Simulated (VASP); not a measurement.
# Sc3Si2 (R-3c) in VASP: notebook

The runs below take Sc3Si2 through single point, with PBE.

Program: VASP 6.6.1. These are calculated values, not measurements. Logs are shortened: lines on timing, memory, paths and dates and some standing lists are left out, and cuts for length are marked.

### 1 The cell of the first run

The structure is trigonal, space group R-3c (No. 167). The conventional cell has a = 6.096 Å, b = 6.096 Å, c = 16.645 Å, α = 90.00°, β = 90.00°, γ = 120.00°. Sc (site symmetry 2) has 4 Si at 2.38 to 2.53 Å within 3.1 Å. Within 3.1 Å of Si (site symmetry 3) lie 6 Sc at 2.38 to 2.53 Å.

### 2 Single point, PBE

INCAR

```
  PREC = Accurate
  ENCUT = 500
  EDIFF = 1E-6
  ISMEAR = 0
  SIGMA = 0.1
  LREAL = False
  LASPH = True
  NELM = 120
  ALGO = Normal
  ISIF = 2
  LWAVE = False
  LCHARG = True
  GGA = PE
  LELF = True
  LVHAR = True
  NBANDS = 52
  GGA_COMPAT = False
```

KPOINTS

```
Automatic mesh
0
Gamma
  6 6 6
```

POSCAR

```
Sc3Si2
1.0
    3.0481963018      1.7598769553      5.5481750187
   -3.0481963018      1.7598769553      5.5481750187
    0.0000000000     -3.5197539108      5.5481750187
Sc Si
6 4
Direct
    0.0562500000      0.4437500000      0.7500000000
    0.7500000000      0.0562500000      0.4437500000
    0.4437500000      0.7500000000      0.0562500000
    0.9437500000      0.5562500000      0.2500000000
    0.2500000000      0.9437500000      0.5562500000
    0.5562500000      0.2500000000      0.9437500000
    0.8521800000      0.8521800000      0.8521800000
    0.6478200000      0.6478200000      0.6478200000
    0.1478200000      0.1478200000      0.1478200000
    0.3521800000      0.3521800000      0.3521800000
```

Potentials or basis: VASP PAW PBE potentials, release 64 (Sc_sv, Si).

The run is started by

```console
$ cat potpaw_PBE.64/Sc_sv/POTCAR potpaw_PBE.64/Si/POTCAR > POTCAR
$ mpirun -np 1 vasp_std > vasp.out
```

OUTCAR:

```text
PREC = Accurate
   ENCUT = 500
   EDIFF = 1E-6
   ISMEAR = 0
   LREAL = False
   LASPH = True
   NELM = 120
   ISIF = 2
   GGA = PE

 ion  position               nearest neighbor table
   1  0.056  0.444  0.750-   9 2.38  10 2.38   7 2.53   8 2.53   2 3.23   3 3.23   4 3.36   4 3.36

   2  0.750  0.056  0.444-   9 2.38  10 2.38   8 2.53   7 2.53   3 3.23   1 3.23   5 3.36   5 3.36

   3  0.444  0.750  0.056-  10 2.38   9 2.38   7 2.53   8 2.53   2 3.23   1 3.23   6 3.36   6 3.36
[... 7 lines left out ...]
   7  0.852  0.852  0.852-   5 2.38   4 2.38   6 2.38   3 2.53   1 2.53   2 2.53
   8  0.648  0.648  0.648-   6 2.38   4 2.38   5 2.38   2 2.53   1 2.53   3 2.53
   9  0.148  0.148  0.148-   2 2.38   1 2.38   3 2.38   6 2.53   4 2.53   5 2.53
  10  0.352  0.352  0.352-   3 2.38   1 2.38   2 2.38   5 2.53   4 2.53   6 2.53

  LATTYP: Found a trigonal (rhomboedric) cell.
 ALAT       =     6.5704576424
 COS(alpha) =     0.5695481095

  Lattice vectors:

 A1 = (   3.0481963018,   1.7598769553,   5.5481750187)
 A2 = (  -3.0481963018,   1.7598769553,   5.5481750187)
 A3 = (   0.0000000000,  -3.5197539108,   5.5481750187)

Analysis of symmetry for initial positions (statically):
=====================================================================
 Subroutine PRICEL returns:
 Original cell was already a primitive cell.

 Routine SETGRP: Setting up the symmetry group for a
 trigonal (rhombohedral) supercell.

 Subroutine GETGRP returns: Found 12 space group operations
 (whereof  6 operations were pure point group operations)
 out of a pool of 12 trial point group operations.

The static configuration has the point symmetry S_6 .
 The point group associated with its full space group is D_3d.

Analysis of symmetry for dynamics (positions and initial velocities):
=====================================================================
 Subroutine PRICEL returns:
 Original cell was already a primitive cell.

 Routine SETGRP: Setting up the symmetry group for a
 trigonal (rhombohedral) supercell.

 Subroutine GETGRP returns: Found 12 space group operations
 (whereof  6 operations were pure point group operations)
 out of a pool of 12 trial point group operations.

The dynamic configuration has the point symmetry S_6 .
 The point group associated with its full space group is D_3d.

 Subroutine INISYM returns: Found 12 space group operations
 (whereof  6 operations are pure point group operations),
 and found     1 'primitive' translations

[... 112 lines left out ...]
   EDIFFG = 0.1E-04   stopping-criterion for IOM
   NSW    =      0    number of steps for IOM
   IBRION =     -1    ionic relax: 0-MD 1-quasi-New 2-CG
   NFREE  =      0    steps in history (QN), initial steepest desc. (CG)
   ISIF   =      2    stress and relaxation
   ISYM   =      2    0-nonsym 1-usesym 2-fastsym
   POTIM  = 0.5000    time-step for ionic-motion
   TEBEG  =    0.0;   TEEND  =   0.0 temperature during run
   PSTRESS=    0.0 pullay stress
   NELECT =      82.0000    total number of electrons
   NUPDOWN=      -1.0000    fix difference up-down
   EMIN   =  10.00;   EMAX   =-10.00  energy-range for DOS
   EFERMI =   0.00;   METHOD = LEGACY
   ISMEAR =     0;   SIGMA  =   0.10  broadening in eV -4-tet -1-fermi 0-gaus
   EFERMI_NEDOS =   21; number of points for ismear=-14 and -15
   IALGO  =     38    algorithm
   IMIX   =      4    mixing-type and parameters
     AMIX     =   0.40;   BMIX     =  1.00
     AMIX_MAG =   1.60;   BMIX_MAG =  1.00
  volume/ion in A,a.u.               =      17.86       120.51
  Fermi-wavevector in a.u.,A,eV,Ry     =   1.263002  2.386727 21.703647  1.595173
  Thomas-Fermi vector in A             =   2.396381
   LORBIT       =      0    0 simple, 1 ext, 2 COOP (PROOUT), +10 PAW based schemes
   GGA     = PE    functional components
   LHFCALC =     F    Hartree Fock is set to
   AEXX    =    0.0000 exact exchange contribution
   IVDW    =     0    specifies the selected vdW correction
   LEPSILON=     F    determine dielectric tensor
   LRPA    =     F    only Hartree local field effects (RPA)
 non-spin polarized calculation
 Gauss-broadening in eV      SIGMA  =   0.10
  energy-cutoff  :      500.00
  volume of cell :      178.58
 maximum number of plane-waves:      4562
   NGX = 23   NGY = 23   NGZ = 23

 number of electron      81.9999997 magnetization

 Free energy of the ion-electron system (eV)
  ---------------------------------------------------
  ext. energy  EPLUGINS =         0.00000000
  ---------------------------------------------------
  free energy    TOTEN  =       -58.27673629 eV

  energy without entropy =      -58.23928065  energy(sigma->0) =      -58.25800847

 E-fermi :   5.9152     XC(G=0): -10.6570

 val. band max:        5.9133408677   @ k =  -0.3333   0.5000   0.1667
 cond. band min:       5.9253782113   @ k =  -0.3333   0.3333   0.3333
 fundamental gap:      0.0120373436
 Fermi energy:         5.9151978660

 k-point     1 :       0.0000    0.0000    0.0000
  band No.  band energies     occupation
      1     -42.6746      2.00000
      2     -42.6366      2.00000
      3     -42.6315      2.00000
      4     -42.6315      2.00000
      5     -42.6243      2.00000
      6     -42.6243      2.00000
[... 1309 lines left out ...]
     51       8.5828      0.00000
     52       8.7050      0.00000

 [... further k-points ...]
[... 5 lines left out ...]
  --------------------------------------------------------------------------------------
  -------------------------------------------------------------------------------------
  Total       36.9612083     36.9612083     33.0876521      0.0000000     -0.0000000      0.0000000
  in kB      331.6118972    331.6118972    296.8587768      0.0000000     -0.0000000      0.0000000
  external PRESSURE =     320.0275237 kB  Pullay stress =       0.0000000 kB

 VOLUME and BASIS-vectors are now :
 -----------------------------------------------------------------------------
  energy-cutoff  :      500.00
  volume of cell :      178.58
      direct lattice vectors                 reciprocal lattice vectors
     3.048196302  1.759876955  5.548175019     0.164031431  0.094703591  0.060079816
    -3.048196302  1.759876955  5.548175019    -0.164031431  0.094703591  0.060079816
     0.000000000 -3.519753911  5.548175019     0.000000000 -0.189407181  0.060079816

 POSITION                                       TOTAL-FORCE (eV/Angst)
 -----------------------------------------------------------------------------------
     -1.18118     -1.75988      6.93522        -0.232173     -0.000000     -0.000000
      2.11469     -0.14299      6.93522         0.116086     -0.201068     -0.000000
     -0.93351      1.90287      6.93522         0.116086      0.201068     -0.000000
      1.18118      1.75988      9.70931         0.232173     -0.000000     -0.000000
     -2.11469      0.14299      9.70931        -0.116086      0.201068     -0.000000
      0.93351     -1.90287      9.70931        -0.116086     -0.201068     -0.000000
      0.00000     -0.00000     14.18413         0.000000      0.000000     -1.070249
      0.00000     -0.00000     10.78266         0.000000     -0.000000      1.070249
      0.00000     -0.00000      2.46039         0.000000     -0.000000      1.070249
      0.00000     -0.00000      5.86187         0.000000      0.000000     -1.070249
 -----------------------------------------------------------------------------------
    total drift:                               -0.000000     -0.000000      0.000000

  FREE ENERGIE OF THE ION-ELECTRON SYSTEM (eV)
  ---------------------------------------------------
  free  energy   TOTEN  =       -58.2767362897 eV

  energy  without entropy=      -58.2392806542  energy(sigma->0) =      -58.25800847
```

OSZICAR:

```text
N       E                     dE             d eps       ncg     rms          rms(c)
DAV:   1     0.157717808375E+04    0.15772E+04   -0.34754E+04  3336   0.159E+03
DAV:   2     0.110760990014E+03   -0.14664E+04   -0.14439E+04  4576   0.736E+02
DAV:   3    -0.589329614266E+02   -0.16969E+03   -0.16223E+03  5544   0.311E+02
DAV:   4    -0.679389442449E+02   -0.90060E+01   -0.87568E+01  5400   0.660E+01
DAV:   5    -0.681947952590E+02   -0.25585E+00   -0.25442E+00  5376   0.143E+01    0.270E+01
DAV:   6    -0.586386261790E+02    0.95562E+01   -0.32467E+01  4672   0.356E+01    0.948E+00
DAV:   7    -0.583314715521E+02    0.30715E+00   -0.31460E+00  5560   0.108E+01    0.397E+00
DAV:   8    -0.583021516929E+02    0.29320E-01   -0.60551E-01  4768   0.609E+00    0.150E+00
DAV:   9    -0.582765536830E+02    0.25598E-01   -0.18022E-01  4808   0.307E+00    0.342E-01
DAV:  10    -0.582766183966E+02   -0.64714E-04   -0.43355E-03  5376   0.571E-01    0.188E-01
DAV:  11    -0.582767441144E+02   -0.12572E-03   -0.30945E-04  5472   0.139E-01    0.370E-02
DAV:  12    -0.582767393710E+02    0.47434E-05   -0.38886E-05  5368   0.517E-02    0.160E-02
DAV:  13    -0.582767358638E+02    0.35072E-05   -0.32556E-06  3568   0.145E-02    0.345E-03
DAV:  14    -0.582767362897E+02   -0.42586E-06   -0.40675E-07  2768   0.858E-03
   1 F= -.58276736E+02 E0= -.58258008E+02  d E =-.374556E-01
```

stdout:

```text
POSCAR found type information on POSCAR ScSi
 POSCAR found :  2 types and      10 ions
 scaLAPACK will be used
 LDA part: xc-table for (Slater+PW92), standard interpolation
 POSCAR, INCAR and KPOINTS ok, starting setup
 FFT: planning ... GRIDC
 FFT: planning ... GRID_SOFT
 FFT: planning ... GRID
 WAVECAR not read
 entering main loop
```

Run time: 7.8 min. Hardware: 1 thread of Intel Xeon 8259CL, shared host; peak memory 0.43 GiB.

What came out:

```yaml
Free_energy: -58.2767 eV
Pressure: 32.0 GPa
Largest_force: 1.070 eV/Å
Band_gap_on_the_k_mesh: zero (bands 41 and 42 overlap by 1.06 eV)
```

Forces on the atoms (eV/Å):
```
Sc  -0.232  0.000  0.000
Sc   0.116 -0.201  0.000
Sc   0.116  0.201  0.000
Sc   0.232  0.000  0.000
Sc  -0.116  0.201  0.000
Sc  -0.116 -0.201  0.000
Si   0.000  0.000 -1.070
Si   0.000  0.000  1.070
Si   0.000  0.000  1.070
Si   0.000  0.000 -1.070
```

Levels at points of the mesh, in eV from the Fermi level:
```csv
k point,band 37,band 38,band 39,band 40,band 41,band 42,band 43,band 44
"(0.00, 0.00, 0.00)",-1.54,-1.16,-1.16,-0.47,0.35,1.00,1.00,1.22
"(0.50, 0.00, 0.00)",-1.14,-1.14,-0.61,-0.61,-0.29,-0.29,0.21,0.21
"(0.50, 0.50, 0.00)",-1.27,-1.24,-0.84,-0.57,-0.24,0.28,0.34,0.44
"(0.50, 0.50, 0.50)",-1.45,-1.45,-1.20,-1.20,0.28,0.28,0.64,0.64
```

Caveat: the cell stands under pressure; forces of over 1 eV/Å act on the atoms, so gaps and moduli don't describe the material at rest.

### 3 Single point, PBE

This run uses another cell than the first one, of 23.61 Å³/atom.

INCAR

```
SYSTEM = Sc3Si2
PREC = Accurate ; ENCUT = 500
EDIFF = 1E-6 ; ISMEAR = 0
SIGMA = 0.1 ; LREAL = .FALSE.
LASPH = .TRUE. ; NELM = 120
ALGO = Normal ; ISIF = 2
LWAVE = .FALSE. ; LCHARG = .FALSE.
GGA = PE ; NBANDS = 52
GGA_COMPAT = .FALSE.
```

KPOINTS

```
Automatic mesh
0
G
  6 6 6
  0 0 0
```

POSCAR

```
Sc3Si2
1.0
    3.3679610950      1.9444932448      6.0074083141
   -3.3679610950      1.9444932448      6.0074083141
    0.0000000000     -3.8889864896      6.0074083141
Sc Si
6 4
Direct
    0.5571082050      0.9428917950      0.2500000000
    0.2500000000      0.5571082050      0.9428917950
    0.9428917950      0.2500000000      0.5571082050
    0.4428917950      0.0571082050      0.7500000000
    0.7500000000      0.4428917950      0.0571082050
    0.0571082050      0.7500000000      0.4428917950
    0.3460995417      0.3460995417      0.3460995417
    0.1539004583      0.1539004583      0.1539004583
    0.6539004583      0.6539004583      0.6539004583
    0.8460995417      0.8460995417      0.8460995417
```

Potentials or basis: VASP PAW PBE potentials, release 64 (Sc_sv, Si).

The run is started by

```console
$ cat potpaw_PBE.64/Sc_sv/POTCAR potpaw_PBE.64/Si/POTCAR > POTCAR
$ mpirun -np 1 vasp_std > vasp.out
```

OUTCAR:

```text
SYSTEM = Sc3Si2
   PREC = Accurate
   ENCUT = 500
   EDIFF = 1E-6
   ISMEAR = 0
   LREAL = .FALSE.
   LASPH = .TRUE.
   NELM = 120
   ISIF = 2
   GGA = PE

 ion  position               nearest neighbor table
   1  0.557  0.943  0.250-   9 2.66  10 2.66   7 2.70   8 2.70
   2  0.250  0.557  0.943-   9 2.66  10 2.66   7 2.70   8 2.70
   3  0.943  0.250  0.557-  10 2.66   9 2.66   8 2.70   7 2.70
   4  0.443  0.057  0.750-   7 2.66   8 2.66   9 2.70  10 2.70
   5  0.750  0.443  0.057-   7 2.66   8 2.66   9 2.70  10 2.70
   6  0.057  0.750  0.443-   8 2.66   7 2.66  10 2.70   9 2.70
   7  0.346  0.346  0.346-   5 2.66   4 2.66   6 2.66   2 2.70   3 2.70   1 2.70
   8  0.154  0.154  0.154-   6 2.66   4 2.66   5 2.66   3 2.70   2 2.70   1 2.70
   9  0.654  0.654  0.654-   2 2.66   1 2.66   3 2.66   5 2.70   6 2.70   4 2.70
  10  0.846  0.846  0.846-   3 2.66   1 2.66   2 2.66   6 2.70   5 2.70   4 2.70

  LATTYP: Found a trigonal (rhomboedric) cell.
 ALAT       =     7.1563377903
 COS(alpha) =     0.5570216875

  Lattice vectors:
[... 206 lines left out ...]
  band No.  band energies     occupation
      1     -45.5791      2.00000
      2     -45.5688      2.00000
      3     -45.5686      2.00000
      4     -45.5686      2.00000
      5     -45.5664      2.00000
      6     -45.5664      2.00000
[... 1309 lines left out ...]
     51       6.0195      0.00000
     52       6.1189      0.00000

 [... further k-points ...]

------------------------ aborting loop because EDIFF is reached ----------------------------------------

  FORCE on cell =-STRESS in cart. coord.  units (eV):
  Direction    XX          YY          ZZ          XY          YZ          ZX
  --------------------------------------------------------------------------------------
  -------------------------------------------------------------------------------------
  Total        0.1206634      0.1206634      0.1338055      0.0000000      0.0000000      0.0000000
  in kB        0.8189815      0.8189815      0.9081812      0.0000000      0.0000000      0.0000000
  external PRESSURE =       0.8487147 kB  Pullay stress =       0.0000000 kB

 VOLUME and BASIS-vectors are now :
 -----------------------------------------------------------------------------
  energy-cutoff  :      500.00
  volume of cell :      236.05
      direct lattice vectors                 reciprocal lattice vectors
     3.367961095  1.944493245  6.007408314     0.148457772  0.085712135  0.055487045
    -3.367961095  1.944493245  6.007408314    -0.148457772  0.085712135  0.055487045
     0.000000000 -3.888986490  6.007408314     0.000000000 -0.171424269  0.055487045

 POSITION                                       TOTAL-FORCE (eV/Angst)
 -----------------------------------------------------------------------------------
     -1.29930      1.94449     10.51296         0.005690      0.000000      0.000000
     -1.03433     -2.09748     10.51296        -0.002845      0.004927      0.000000
      2.33363      0.15298     10.51296        -0.002845     -0.004927      0.000000
      1.29930     -1.94449      7.50926        -0.005690      0.000000      0.000000
      1.03433      2.09748      7.50926         0.002845     -0.004927      0.000000
     -2.33363     -0.15298      7.50926         0.002845      0.004927      0.000000
      0.00000      0.00000      6.23748         0.000000      0.000000      0.002258
      0.00000      0.00000      2.77363         0.000000      0.000000     -0.002258
      0.00000      0.00000     11.78474         0.000000      0.000000     -0.002258
      0.00000      0.00000     15.24860         0.000000      0.000000      0.002258
 -----------------------------------------------------------------------------------
    total drift:                               -0.000000      0.000000     -0.000000

  FREE ENERGIE OF THE ION-ELECTRON SYSTEM (eV)
  ---------------------------------------------------
  free  energy   TOTEN  =       -63.1808696296 eV

  energy  without entropy=      -63.1318146326  energy(sigma->0) =      -63.15634213
```

Wall time 13 min (1 thread of Intel Xeon 8259CL, shared host); peak memory 0.57 GiB.

What came out:

| Property | Result |
| --- | --- |
| Free energy | -63.1809 eV |
| Pressure | 0.1 GPa |
| Largest force | 0.006 eV/Å |
| Band gap on the k mesh | zero (bands 41 and 42 overlap by 0.69 eV) |

Forces in eV/Å, atoms in the order of the input:
```
Sc   0.006  0.000  0.000
Sc  -0.003  0.005  0.000
Sc  -0.003 -0.005  0.000
Sc  -0.006  0.000  0.000
Sc   0.003 -0.005  0.000
Sc   0.003  0.005  0.000
Si   0.000  0.000  0.002
Si   0.000  0.000 -0.002
Si   0.000  0.000 -0.002
Si   0.000  0.000  0.002
```

Levels at points of the mesh, in eV from the Fermi level:
```tsv
k point	band 39	band 40	band 41	band 42	band 43	band 44
(0.00, 0.00, 0.00)	-1.23	-0.38	0.19	0.72	0.72	0.89
(0.50, 0.00, 0.00)	-0.76	-0.76	-0.14	-0.14	0.18	0.18
(0.50, 0.50, 0.00)	-0.92	-0.71	-0.43	0.20	0.29	0.43
(0.50, 0.50, 0.50)	-1.11	-1.11	0.27	0.27	0.49	0.49
```
